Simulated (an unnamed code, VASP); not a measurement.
**Ge: VASP beside the unnamed code**

```xyz
8
Lattice="0.0000 0.0000 4.0688 -6.8218 0.0000 0.0000 3.4109 -7.0673 0.0000" Properties=species:S:1:pos:R:3 pbc="T T T"
Ge   -1.2541   -4.6969    0.0000
Ge   -2.1568   -2.3704    0.0000
Ge    1.2541   -4.6969    0.0000
Ge   -4.6650   -2.3704    0.0000
Ge   -1.2584   -1.2565    2.0344
Ge   -2.1525   -5.8108    2.0344
Ge   -5.5634   -1.2565    2.0344
Ge    2.1525   -5.8108    2.0344
```

Alike in both runs: task single point; functional PBE; k mesh 6 × 4 × 4; occupations gaussian, width 0.2 eV; no spin polarisation.

|  | VASP | unnamed code |
| --- | --- | --- |
| version | VASP 6.6.1 | unnamed code |
| potentials or method | VASP PAW PBE potentials, release 64 (Ge_d) | scalar-relativistic, plane waves, PAW |
| plane-wave cutoff (eV) | 520 | 420 |
| valence electrons in the cell | 112 | 112 |

```tsv
	VASP	unnamed code	unnamed code less VASP
gap on the k mesh at the Fermi level (eV)	none	none	-
pressure (GPa)	0.1	0.1	-0.04
traceless stress, the component that is largest in VASP (GPa)	0.20	0.20	-0.001
rms of the force components (eV/Å)	0.005	0.005	-0.0004
```

Atom by atom the forces differ by 0.001 eV/Å (rms over components). A gap of «none» marks a metal or a gap that the smearing closes. The functional is the same, so the differences come from potentials, cutoffs and numerics.

Cost of the runs:

- unnamed code: 5.2 s of wall time on 4 threads of an Arm Neoverse V2, started by `dft run input.yaml --threads 4 --pin off --max-ram 8192MiB --backend cpu --events-out ev --progress --plain --runs-dir out`.

Each run was timed once on a shared host, so it is rough. A time includes anything else that the run computed. The unnamed code was a development build. These times show the scale of the cost.
